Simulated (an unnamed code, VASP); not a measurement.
One calculation of Li2O, two programs

```
Li O
1.0
     1.63544    0.94422    2.67151
    -1.63544    0.94422    2.67151
     0.00000   -1.88845    2.67151
Li O
2 1
Direct
  0.25007 0.25007 0.25007
  0.74993 0.74993 0.74993
  0.00000 0.00000 0.00000
```

Alike in both runs: functional PBE; k mesh 9 × 9 × 9; occupations gaussian, width 0.02 eV; no spin polarisation.

The unnamed code relaxed the structure, and its values are those at the end. VASP's run is a single point on that final structure, the one shown.

|  | VASP | unnamed code |
| --- | --- | --- |
| version | VASP 6.6.1 | unnamed code |
| potentials or method | VASP PAW PBE potentials, release 64 (Li_sv, O) | scalar-relativistic, plane waves, PAW |
| plane-wave cutoff (eV) | 750 | 420 |
| valence electrons in the cell | 12 | 12 |

```tsv
	VASP	unnamed code	unnamed code less VASP
gap on the k mesh at the Fermi level (eV)	5.07	5.08	+0.013
least direct gap on the mesh (eV)	5.23	5.23	0.000
pressure (GPa)	-0.3	0.0	+0.34
```
